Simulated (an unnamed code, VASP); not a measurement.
## One calculation of TiAl3, two programs

```xyz
4
Lattice="3.9483 0.0000 0.0000 0.0000 3.9483 0.0000 0.0000 0.0000 3.9483" Properties=species:S:1:pos:R:3 pbc="T T T"
Ti    0.0000    0.0000    0.0000
Al    1.9742    1.9742    0.0000
Al    1.9742    0.0000    1.9742
Al    0.0000    1.9742    1.9742
```

Alike in both runs: task single point; functional PBEsol; k mesh 8 × 8 × 8; occupations gaussian, width 0.1 eV; no spin polarisation.

|  | VASP | unnamed code |
| --- | --- | --- |
| version | VASP 6.6.1 | unnamed code |
| potentials or method | VASP PAW PBE potentials, release 64 (Ti_sv, Al) | scalar-relativistic, plane waves, PAW |
| plane-wave cutoff (eV) | 520 | 420 |
| valence electrons in the cell | 21 | 21 |

|  | VASP | unnamed code | unnamed code less VASP |
| --- | --- | --- | --- |
| gap on the k mesh at the Fermi level (eV) | none | none | - |
| pressure (GPa) | 0.2 | 0.0 | -0.12 |

VASP's potentials were made for PBE, not for PBEsol. A gap of «none» marks a metal or a gap that the smearing closes.

How long it took:

|  | VASP | unnamed code |
| --- | --- | --- |
| wall time | not given | 1.2 s |
| run on | 1 core | 4 threads |
| processor | Intel Xeon 6975P-C (Granite Rapids) | AMD EPYC 7R43 (Zen 3) |
| launch command | `mpirun -np 1 vasp_std > vasp.out` | `dft run input.yaml --threads 4 --pin off --max-ram 11264MiB --backend cpu --events-out ev --progress --plain --runs-dir out` |

Each time is that of a single run on a shared host, so it is rough. A run may also have computed things that aren't shown. The unnamed code was a development build.
